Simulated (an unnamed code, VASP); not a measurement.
**One calculation of Mg2SO, two programs**

File POSCAR:

```
Mg2SO
1.0
    3.5306881004      0.0000000000      0.0000000000
   -1.7653440502      3.0576655878      0.0000000000
    0.0000000000      0.0000000000      5.7654199068
O S Mg
1 1 2
Direct
    0.6666666667      0.3333333333      0.0037252319
    0.3333333333      0.6666666667      0.4935375712
    0.6666666667      0.3333333333      0.6712166673
    0.3333333333      0.6666666667      0.0815205296
```

INCAR.step1

```
SYSTEM = Mg2SO
ALGO = Normal
EDIFF = 1E-4
ENCUT = 520
GGA = PE
ISMEAR = 0
LASPH = .True.
LCHARG = .False.
LREAL = .False.
LWAVE = .True.
NBANDS = 16
NELM = 100
PREC = Accurate
SIGMA = 0.01
```

The input INCAR.step2:

```
SYSTEM = Mg2SO
ALGO = Normal
EDIFF = 1E-6
ENCUT = 520
ISIF = 2
ISMEAR = 0
ISTART = 1
LASPH = .True.
LCHARG = .True.
LELF = .True.
LMIXTAU = .True.
LREAL = .False.
LVHAR = .True.
LWAVE = .False.
METAGGA = R2SCAN
NBANDS = 16
NELM = 100
PREC = Accurate
SIGMA = 0.01
```

Contents of KPOINTS:

```
k-points
0
Gamma
  12 12 4
  0 0 0
```

Input for the unnamed code:

```yaml
crystal:
  lattice:
    - [3.5306881004, 0.0, 0.0]
    - [-1.7653440502, 3.0576655878, 0.0]
    - [0.0, 0.0, 5.7654199068]
  atoms:
    - { symbol: O, position: [0.6666666667, 0.3333333333, 0.0037252319] }
    - { symbol: S, position: [0.3333333333, 0.6666666667, 0.4935375712] }
    - { symbol: Mg, position: [0.6666666667, 0.3333333333, 0.6712166673] }
    - { symbol: Mg, position: [0.3333333333, 0.6666666667, 0.0815205296] }
kpoints:
  mp_grid: { grid: [12, 12, 4] }
  band_path:
    path:
      - [0.0, 0.0, 0.0]
      - [0.5, 0.0, 0.0]
      - [0.3333333333, 0.3333333333, 0.0]
      - [0.0, 0.0, 0.5]
      - [0.5, 0.0, 0.5]
      - [0.3333333333, 0.3333333333, 0.5]
    npoints: 1
hamiltonian:
  xc: r2scan
scf:
  occupations: { method: fixed }
  n_extra_bands: 5
output:
  forces: true
  stress: true
  eigenvalues: true
```

Change from the starting cell: hydrostatic strain -2.7%.

Alike in both runs: task single point; functional r2SCAN; k mesh 12 × 12 × 4; no spin polarisation.

```csv
,VASP,unnamed code
version,VASP 6.6.1,unnamed code
potentials or method,"VASP PAW PBE potentials, release 64 (O, S, Mg)","plane waves, PAW"
plane-wave cutoff (eV),520,500
occupations,"gaussian, width 0.01 eV",fixed
valence electrons in the cell,16,32
```

VASP gave:

* gap on the k mesh at the Fermi level (eV): 2.24
* pressure (GPa): 7.0
* traceless stress, the component that is largest in VASP (GPa): 0.62
* rms of the force components (eV/Å): 0.005

Problem. Estimate the unnamed code's values.

Solution. gap on the k mesh at the Fermi level (eV): 2.26; pressure (GPa): 7.4; traceless stress, the component that is largest in VASP (GPa): 0.53; rms of the force components (eV/Å): 0.000.

VASP's potentials were made for PBE, not for r2SCAN. Atom by atom the forces differ by 0.005 eV/Å (rms over components). VASP's potentials hold 16 valence electrons a cell and the unnamed code's 32, so a difference there can come from the potentials and not from the codes.

Run times:

|  | unnamed code | VASP |
| --- | --- | --- |
| wall time | 6.9 s | not given |
| run on | 4 threads | 1 core |
| processor | not recorded | AMD EPYC 9R45 (Zen 5) |
| launch command | `dft run input.yaml --threads 4 --pin off --max-ram 3686MiB --backend cpu --events-out ev --progress --plain --runs-dir out` | `mpirun -np 1 vasp_std > vasp.out` |

Each run was timed once on a shared host, so it is rough. A time includes anything else that the run computed. The unnamed code was a development build.
